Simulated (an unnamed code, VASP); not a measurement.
## NaF: VASP beside the unnamed code

The input INCAR:

```
SYSTEM = NaF
PREC = Accurate
ENCUT = 600
EDIFF = 1E-6
ISMEAR = 0
SIGMA = 0.02
LREAL = .FALSE.
LASPH = .TRUE.
NELM = 80
ALGO = Normal
ISIF = 3
LWAVE = .FALSE.
LCHARG = .FALSE.
GGA = PE
IBRION = 2
NSW = 100
EDIFFG = -0.005
```

Contents of KPOINTS:

```
regular mesh
0
G
  9 9 4
  0 0 0
```

Contents of POSCAR:

```
NaF
1.0
    3.2809750000      0.0000000000      0.0000000000
   -1.6404880000      2.8414080000      0.0000000000
    0.0000000000      0.0000000000      8.0367160000
Na F
3 3
Direct
    0.0000000000      0.0000000000      0.0000000000
    0.3333333300      0.6666666700      0.3333333300
    0.6666666700      0.3333333300      0.6666666700
    0.6666666700      0.3333333300      0.1666666700
    0.0000000000      0.0000000000      0.5000000000
    0.3333333300      0.6666666700      0.8333333300
```

Input for the unnamed code:

```yaml
crystal:
  lattice:
    - [3.280975, 0.0, 0.0]
    - [-1.640488, 2.841408, 0.0]
    - [0.0, 0.0, 8.036716]
  atoms:
    - { symbol: Na, position: [0.0, 0.0, 0.0] }
    - { symbol: F, position: [0.66666667, 0.33333333, 0.16666667] }
    - { symbol: Na, position: [0.33333333, 0.66666667, 0.33333333] }
    - { symbol: F, position: [0.0, 0.0, 0.5] }
    - { symbol: Na, position: [0.66666667, 0.33333333, 0.66666667] }
    - { symbol: F, position: [0.33333333, 0.66666667, 0.83333333] }
basis:
  ecutwfc: 420
kpoints:
  mp_grid: { grid: [9, 9, 4] }
hamiltonian:
  xc: pbe
scf:
  occupations: { method: gaussian, width: 0.02 }
output:
  forces: true
  stress: true
  eigenvalues: true
  write_density: true
  write_potential: true
  elf: true
  volumetric_format: npy
relax:
  adjacent_minimum: "off"
  f_tol: 0.005
  max_steps: 80
  cell: { stress_tol: 0.05 }
```

Alike in both runs: task relaxation of cell and atoms; functional PBE; k mesh 9 × 9 × 4; occupations gaussian, width 0.02 eV; no spin polarisation.

|  | VASP | unnamed code |
| --- | --- | --- |
| version | VASP 6.6.1 | unnamed code |
| potentials or method | VASP PAW PBE potentials, release 64 (Na_pv, F) | scalar-relativistic, plane waves, PAW |
| plane-wave cutoff (eV) | 600 | 420 |
| valence electrons in the cell | 42 | 48 |

|  | VASP | unnamed code | unnamed code less VASP |
| --- | --- | --- | --- |
| gap on the k mesh at the Fermi level, each at its own relaxed structure (eV) | 6.09 | 6.09 | -0.001 |
| relaxed volume (Å³/atom) | 12.94 | 12.97 | +0.036 |

VASP's potentials hold 42 valence electrons a cell and the unnamed code's 48, so a difference there can come from the potentials and not from the codes.

Run times:

|  | VASP | unnamed code |
| --- | --- | --- |
| wall time | not given | 24 s |
| run on | 1 core | 1 thread |
| processor | Intel Xeon 6975P-C (Granite Rapids) | Arm Neoverse V2 |
| launch command | `mpirun -np 1 vasp_std > vasp.out` | `dft run input.yaml --threads 1 --pin off --max-ram 2560MiB --backend cpu --events-out ev --progress --plain --runs-dir out` |

Each time is that of a single run on a shared host, so it is rough. The unnamed code's time covers its whole relaxation, of 6 steps. The unnamed code was a development build. These times show the scale of the cost.
